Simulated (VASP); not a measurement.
Wanted: the native input for a VASP 6.6.1 run.

```
Task                   : electric field gradients
Functional             : LDA
Potentials or basis    : VASP PAW LDA potentials, release 64 (Ba_sv, Ti_sv, O_h)
Cutoff                 : 1000 eV
k mesh                 : 8 × 8 × 8
Occupations            : fermi-dirac, width 0.05 eV
Spin                   : no spin polarisation
Dipole correction      : no
Further INCAR settings : ALGO = Normal; EDIFF = 1e-08; NBANDS = 28
```

The structure of BaTiO3 lies in POSCAR:

```
BaTiO3
1.0
    3.9938975588      0.0000000000      0.0000000000
    0.0000000000      3.9938975588      0.0000000000
    0.0000000000      0.0000000000      3.9938975588
Ba Ti O
1 1 3
Direct
    0.5000000000      0.5000000000      0.5000000000
    0.0000000000      0.0000000000      0.0000000000
    0.5000000000      0.0000000000      0.0000000000
    0.0000000000      0.5000000000      0.0000000000
    0.0000000000      0.0000000000      0.5000000000
```

These files were run (other wordings do the same):

INCAR

```
PREC = Accurate
ENCUT = 1000
EDIFF = 1E-8
ISMEAR = -1
SIGMA = 0.05
LREAL = False
LASPH = True
NELM = 120
ALGO = Normal
ISIF = 2
LWAVE = False
LCHARG = False
LEFG = True
NBANDS = 28
GGA_COMPAT = False
```

KPOINTS

```
Automatic mesh
0
Gamma
  8 8 8
```

Potentials or basis: VASP PAW LDA potentials, release 64 (Ba_sv, Ti_sv, O_h).

Launch:

```bash
$ cat potpaw_LDA.64/Ba_sv/POTCAR potpaw_LDA.64/Ti_sv/POTCAR potpaw_LDA.64/O_h/POTCAR > POTCAR
$ mpirun -np 1 vasp_std > vasp.out
```

Results of the run:

| Quantity | Value |
| --- | --- |
| Pressure | -5.7 GPa |
| Band gap on the k mesh | 1.67 eV (least direct gap 1.81 eV) |
| Largest electric field gradient by atom | Ba +0.0; Ti +0.0; O +20.8 V/Å² |

Caveat: the cell stands under tension; without QUAD_EFG the Cq values of the log hold for a quadrupole moment of 1 mb, not for the nuclei; spin-orbit coupling is left out, which moves the levels of the heavy elements.

Run time: 3.6 min on 1 thread of AMD EPYC 7R13 Processor (Zen 3) (shared host), peak memory 0.3 GiB.
